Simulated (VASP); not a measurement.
# Ta6N7 (a cell with a defect) in VASP: single point with PBE

Aim: the single point of Ta6N7 (a cell with a defect) with PBE.

All numbers are computed with VASP 6.6.1; they aren't measurements. Logs are shortened: lines on timing, memory, paths and dates and some standing lists are left out, and cuts for length are marked.

## 1. The cell of the first run

The cell holds a defect, 13 atoms: a = 5.264 Å, b = 5.264 Å, c = 5.844 Å, α = 90.00°, β = 90.00°, γ = 120.00°.

## 2. Single point, PBE

INCAR reads:

```
SYSTEM = Ta6N7
PREC     = Accurate       ! precision mode
ENCUT    = 520            ! plane-wave cutoff, eV
EDIFF    = 1E-6           ! SCF threshold, eV
ISMEAR   = 0              ! smearing method
SIGMA    = 0.1            ! smearing width, eV
LREAL    = .False.        ! projectors in reciprocal space
LASPH    = .True.         ! aspherical terms in the spheres
NELM     = 80             ! most SCF steps
ALGO     = Normal         ! electronic algorithm
ISIF     = 2              ! what is computed and relaxed
LWAVE    = .False.        ! write WAVECAR
LCHARG   = .False.        ! write CHGCAR
GGA      = PE             ! functional
NBANDS   = 62             ! bands
```

KPOINTS reads:

```
Automatic mesh
0
Gamma
  5 5 4
  0 0 0.5
```

POSCAR reads:

```
Ta6N7
1.0
   -2.6317805131      4.5583775631      0.0000000000
   -2.6317805131     -4.5583775631      0.0000000000
    0.0000000000      0.0000000000      5.8436023301
Ta N
6 7
Direct
   -0.0004353269      1.0691228508     -0.0114063203
   -0.0004339970      1.0691241807      0.5114081745
    0.3301118691      0.6694137322      0.2500009271
    0.3368939410      0.6694589774      0.7500008988
    0.6481128822      0.3058963855      0.2500009271
    0.6585889462      0.3340603218      0.7500008988
    0.4531597221      0.4522284697      0.0042893063
    0.4531572523      0.4522259999      0.4957125479
   -0.0048013086      0.4799419952     -0.0009944209
   -0.0048018061      0.4799432527      0.5009964461
    0.5731453538      0.9943349050     -0.0063459144
    0.5731463919      0.9943346269      0.5063474263
    0.1587275897      0.9426275520      0.2500007560
```

Potentials or basis: VASP PAW PBE potentials, release 64 (Ta_pv, N).

Command:

```bash
cat potpaw_PBE.64/Ta_pv/POTCAR potpaw_PBE.64/N/POTCAR > POTCAR
mpirun -np 1 vasp_std > vasp.out
```

OUTCAR:

```text
SYSTEM = Ta6N7
   PREC = Accurate
   ENCUT = 520
   EDIFF = 1E-6
   ISMEAR = 0
   LREAL = .False.
   LASPH = .True.
   NELM = 80
   ISIF = 2
   GGA = PE

 ion  position               nearest neighbor table
   1  1.000  0.069  0.989-  13 2.01  11 2.08   9 2.17   7 2.23   2 2.79   2 3.06   4 3.08   6 3.10
                             5 3.10   3 3.14   6 3.33   4 3.35   5 3.36   3 3.43
   2  1.000  0.069  0.511-  13 2.01  12 2.08  10 2.17   8 2.23   1 2.79   1 3.06   4 3.08   6 3.10
                             5 3.10   3 3.14   6 3.33   4 3.35   5 3.36   3 3.43
   3  0.330  0.669  0.250-  13 2.04   9 2.12  10 2.12   7 2.13   8 2.13  12 2.15  11 2.15   5 2.90
                             4 2.92   4 2.92   5 3.11   5 3.11   2 3.14   1 3.14   1 3.43   2 3.43
   4  0.337  0.669  0.750-  11 2.09  12 2.09   9 2.13  10 2.13   7 2.14   8 2.14   3 2.92   3 2.92
                             6 3.00   6 3.03   2 3.08   1 3.08   6 3.09   1 3.35   2 3.35
   5  0.648  0.306  0.250-  11 2.11  12 2.11   7 2.12   8 2.12  10 2.16   9 2.16  13 2.32   3 2.90
                             6 2.92   6 2.92   1 3.10   2 3.10   3 3.11   3 3.11   2 3.36   1 3.36
   6  0.659  0.334  0.750-   7 2.11   8 2.11  10 2.12   9 2.12  11 2.15  12 2.15   5 2.92   5 2.92
                             4 3.00   4 3.03   4 3.09   1 3.10   2 3.10   2 3.33   1 3.33
   7  0.453  0.452  0.004-   6 2.11   5 2.12   3 2.13   4 2.14   1 2.23
   8  0.453  0.452  0.496-   6 2.11   5 2.12   3 2.13   4 2.14   2 2.23
   9  0.995  0.480  0.999-   6 2.12   3 2.12   4 2.13   5 2.16   1 2.17
  10  0.995  0.480  0.501-   6 2.12   3 2.12   4 2.13   5 2.16   2 2.17
  11  0.573  0.994  0.994-   1 2.08   4 2.09   5 2.11   3 2.15   6 2.15
  12  0.573  0.994  0.506-   2 2.08   4 2.09   5 2.11   3 2.15   6 2.15
  13  0.159  0.943  0.250-   1 2.01   2 2.01   3 2.04   5 2.32

  LATTYP: Found a hexagonal cell.
 ALAT       =     5.2635610262
 C/A-ratio  =     1.1101994070

  Lattice vectors:

 A1 = (  -2.6317805131,   4.5583775631,   0.0000000000)
 A2 = (  -2.6317805131,  -4.5583775631,   0.0000000000)
 A3 = (   0.0000000000,   0.0000000000,   5.8436023301)

Analysis of symmetry for initial positions (statically):
=====================================================================
 Subroutine PRICEL returns:
 Original cell was already a primitive cell.

 Routine SETGRP: Setting up the symmetry group for a
 hexagonal supercell.

 Subroutine GETGRP returns: Found  2 space group operations
 (whereof  1 operations were pure point group operations)
 out of a pool of 24 trial point group operations.

The static configuration has the point symmetry C_1 .
 The point group associated with its full space group is C_1h.

Analysis of symmetry for dynamics (positions and initial velocities):
=====================================================================
 Subroutine PRICEL returns:
 Original cell was already a primitive cell.

 Routine SETGRP: Setting up the symmetry group for a
 hexagonal supercell.

 Subroutine GETGRP returns: Found  2 space group operations
 (whereof  1 operations were pure point group operations)
 out of a pool of 24 trial point group operations.

The dynamic configuration has the point symmetry C_1 .
 The point group associated with its full space group is C_1h.

 Subroutine INISYM returns: Found  2 space group operations
 (whereof  1 operations are pure point group operations),
 and found     1 'primitive' translations

----------------------------------------------------------------------------------------

                                     Primitive cell

  volume of cell :     140.2073

  direct lattice vectors                    reciprocal lattice vectors
    -2.631780513  4.558377563  0.000000000    -0.189985448  0.109688150  0.000000000
    -2.631780513 -4.558377563  0.000000000    -0.189985448 -0.109688150  0.000000000
     0.000000000  0.000000000  5.843602330     0.000000000  0.000000000  0.171127319

  length of vectors
     5.263561026  5.263561026  5.843602330     0.219376299  0.219376299  0.171127319

  position of ions in fractional coordinates (direct lattice)
     0.999564673  0.069122851  0.988593680
     0.999566003  0.069124181  0.511408174
     0.330111869  0.669413732  0.250000927
     0.336893941  0.669458977  0.750000899
     0.648112882  0.305896385  0.250000927
     0.658588946  0.334060322  0.750000899
     0.453159722  0.452228470  0.004289306
     0.453157252  0.452226000  0.495712548
[... 27 lines left out ...]
 Grid dimensions read from file:
 generate k-points for:    5    5    4

 Generating k-lattice:

  Cartesian coordinates                     Fractional coordinates (reciprocal lattice)
    -0.037997090  0.021937630  0.000000000     0.200000000  0.000000000  0.000000000
    -0.037997090 -0.021937630  0.000000000     0.000000000  0.200000000  0.000000000
     0.000000000  0.000000000  0.042781830     0.000000000  0.000000000  0.250000000

  Length of vectors
     0.043875260  0.043875260  0.042781830

  Shift w.r.t. Gamma in fractional coordinates (k-lattice)
     0.000000000  0.000000000  0.500000000

 Subroutine IBZKPT returns following result:
 ===========================================

 Found     26 irreducible k-points:

 Following reciprocal coordinates:
            Coordinates               Weight
  0.000000  0.000000  0.125000      2.000000
  0.200000  0.000000  0.125000      4.000000
  0.000000  0.200000  0.125000      4.000000
 -0.200000  0.200000  0.125000      4.000000
  0.400000  0.000000  0.125000      4.000000
  0.000000  0.400000  0.125000      4.000000
[... 16 lines left out ...]
 -0.400000  0.200000  0.375000      4.000000
  0.400000  0.200000  0.375000      4.000000
 [... further k-points ...]
   k-points           NKPTS =     26   k-points in BZ     NKDIM =     26   number of bands    NBANDS=     62
   number of dos      NEDOS =    301   number of ions     NIONS =     13
   total plane-waves  NPLWV =  76800
   dimension x,y,z NGX =    40 NGY =   40 NGZ =   48
   dimension x,y,z NGXF=    80 NGYF=   80 NGZF=   96
   ions per type =               6   7
   NGX,Y,Z   is equivalent  to a cutoff of  12.63, 12.63, 13.66 a.u.
   NGXF,Y,Z  is equivalent  to a cutoff of  25.27, 25.27, 27.31 a.u.
 SYSTEM =  Ta6N7
   PREC   = accura    normal or accurate (medium, high low for compatibility)
   ISTART =      0    job   : 0-new  1-cont  2-samecut
   ICHARG =      2    charge: 1-file 2-atom 10-const
   ISPIN  =      1    spin polarized calculation?
   LNONCOLLINEAR =      F non collinear calculations
   LSORBIT =      F    spin-orbit coupling
   LASPH  =      T    aspherical Exc in radial PAW
   ENCUT  =  520.0 eV  38.22 Ry    6.18 a.u.   9.79  9.79 10.87*2*pi/ulx,y,z
   NELM   =     80;   NELMIN=  2; NELMDL= -5     # of ELM steps
   EDIFF  = 0.1E-05   stopping-criterion for ELM
   LREAL  =      F    real-space projection
   EDIFFG = 0.1E-04   stopping-criterion for IOM
   NSW    =      0    number of steps for IOM
   IBRION =     -1    ionic relax: 0-MD 1-quasi-New 2-CG
   NFREE  =      0    steps in history (QN), initial steepest desc. (CG)
   ISIF   =      2    stress and relaxation
   ISYM   =      2    0-nonsym 1-usesym 2-fastsym
   POTIM  = 0.5000    time-step for ionic-motion
   TEBEG  =    0.0;   TEEND  =   0.0 temperature during run
   PSTRESS=    0.0 pullay stress
   NELECT =     101.0000    total number of electrons
   NUPDOWN=      -1.0000    fix difference up-down
   EMIN   =  10.00;   EMAX   =-10.00  energy-range for DOS
   EFERMI =   0.00;   METHOD = LEGACY
   ISMEAR =     0;   SIGMA  =   0.10  broadening in eV -4-tet -1-fermi 0-gaus
   EFERMI_NEDOS =   21; number of points for ismear=-14 and -15
   IALGO  =     38    algorithm
   IMIX   =      4    mixing-type and parameters
     AMIX     =   0.40;   BMIX     =  1.00
     AMIX_MAG =   1.60;   BMIX_MAG =  1.00
  volume/ion in A,a.u.               =      10.79        72.78
  Fermi-wavevector in a.u.,A,eV,Ry     =   1.467546  2.773260 29.302752  2.153692
  Thomas-Fermi vector in A             =   2.583151
   LORBIT       =      0    0 simple, 1 ext, 2 COOP (PROOUT), +10 PAW based schemes
   GGA     = PE    functional components
   LHFCALC =     F    Hartree Fock is set to
   AEXX    =    0.0000 exact exchange contribution
   IVDW    =     0    specifies the selected vdW correction
   LEPSILON=     F    determine dielectric tensor
   LRPA    =     F    only Hartree local field effects (RPA)
 non-spin polarized calculation
 Gauss-broadening in eV      SIGMA  =   0.10
  energy-cutoff  :      520.00
  volume of cell :      140.21
 maximum number of plane-waves:      3786
   NGX = 19   NGY = 19   NGZ = 21

 number of electron     101.0000008 magnetization

 Free energy of the ion-electron system (eV)
  ---------------------------------------------------
  ext. energy  EPLUGINS =         0.00000000
  ---------------------------------------------------
  free energy    TOTEN  =      -139.74508616 eV

  energy without entropy =     -139.72741102  energy(sigma->0) =     -139.73624859

 E-fermi :   8.2340     XC(G=0): -13.0400

 val. band max:        8.2259511279   @ k =  -0.2000   0.2000   0.1250
 cond. band min:       8.2637383663   @ k =   0.2000   0.2000   0.1250
 fundamental gap:      0.0377872384
 Fermi energy:         8.2340076457

 k-point     1 :       0.0000    0.0000    0.1250
  band No.  band energies     occupation
      1     -28.2931      2.00000
      2     -28.0873      2.00000
      3     -28.0113      2.00000
      4     -28.0073      2.00000
      5     -27.8611      2.00000
      6     -27.7861      2.00000
[... 1549 lines left out ...]
     61      11.2308      0.00000
     62      11.5018      0.00000

 [... further k-points ...]
[... 5 lines left out ...]
  --------------------------------------------------------------------------------------
  -------------------------------------------------------------------------------------
  Total       14.5912832     20.8739181     13.3804041      2.7691847      0.0000000      0.0000000
  in kB      166.7375666    238.5305153    152.9006043     31.6440381      0.0000000      0.0000000
  external PRESSURE =     186.0562287 kB  Pullay stress =       0.0000000 kB

 VOLUME and BASIS-vectors are now :
 -----------------------------------------------------------------------------
  energy-cutoff  :      520.00
  volume of cell :      140.21
      direct lattice vectors                 reciprocal lattice vectors
    -2.631780513  4.558377563  0.000000000    -0.189985448  0.109688150  0.000000000
    -2.631780513 -4.558377563  0.000000000    -0.189985448 -0.109688150  0.000000000
     0.000000000  0.000000000  5.843602330     0.000000000  0.000000000  0.171127319

 POSITION                                       TOTAL-FORCE (eV/Angst)
 -----------------------------------------------------------------------------------
     -2.81255      4.24131      5.77695        -0.369644      0.049396     -0.030329
     -2.81256      4.24131      2.98847        -0.369644      0.049396      0.030329
     -2.63053     -1.54667      1.46091         0.038359      0.030742      0.000000
     -2.64850     -1.51596      4.38271        -0.005083     -0.027391      0.000000
     -2.51074      1.55995      1.46091         0.279130     -0.025069      0.000000
     -2.61243      1.47932      4.38271         0.082349      0.055883      0.000000
     -2.38278      0.00425      0.02507         0.608007     -0.043672     -0.069042
     -2.38277      0.00425      2.89675         0.608007     -0.043672      0.069042
     -3.88225      2.34873      5.83779        -0.087568     -0.365172      0.047400
     -3.88225      2.34873      2.92762        -0.087568     -0.365172     -0.047400
     -4.12526     -1.91994      5.80652        -0.078906      0.286754     -0.025422
     -4.12527     -1.91994      2.95889        -0.078906      0.286754      0.025422
     -2.89852     -3.57331      1.46091        -0.538534      0.111223      0.000000
 -----------------------------------------------------------------------------------
    total drift:                               -0.007994     -0.000839      0.001121

  FREE ENERGIE OF THE ION-ELECTRON SYSTEM (eV)
  ---------------------------------------------------
  free  energy   TOTEN  =      -139.7450861602 eV

  energy  without entropy=     -139.7274110151  energy(sigma->0) =     -139.73624859
```

Wall time 2.6 min (1 thread of Intel Xeon 6975P-C (Granite Rapids), shared host); peak memory 0.34 GiB.

What came out:

| Item | Value |
| --- | --- |
| Free energy | -139.7451 eV |
| Pressure | 18.6 GPa |
| Largest force | 0.613 eV/Å |
| Band gap on the k mesh | zero (an odd number of electrons rules out a gap without spin polarisation) |

Forces on the atoms (eV/Å):
```
Ta  -0.370  0.049 -0.030
Ta  -0.370  0.049  0.030
Ta   0.038  0.031  0.000
Ta  -0.005 -0.027  0.000
Ta   0.279 -0.025  0.000
Ta   0.082  0.056  0.000
N    0.608 -0.044 -0.069
N    0.608 -0.044  0.069
N   -0.088 -0.365  0.047
N   -0.088 -0.365 -0.047
N   -0.079  0.287 -0.025
N   -0.079  0.287  0.025
N   -0.539  0.111  0.000
```

Stress tensor (GPa, compression positive):
```
16.67  3.16  0.00
 3.16 23.85  0.00
 0.00  0.00 15.29
```

Levels at points of the mesh, in eV from the Fermi level:
```
           k point  band 49  band 50  band 51  band 52  band 53  band 54
(0.00, 0.00, 0.12)    -1.42    -0.62    -0.24     0.67     1.07     1.14
```

Caveat: spin-orbit coupling is left out, which moves the levels of the heavy elements; an odd number of electrons without spin polarisation forces a metal; a magnetic or distorted state may lie lower.

The gap in the log of VASP goes by the Fermi energy; the results here count the filled bands.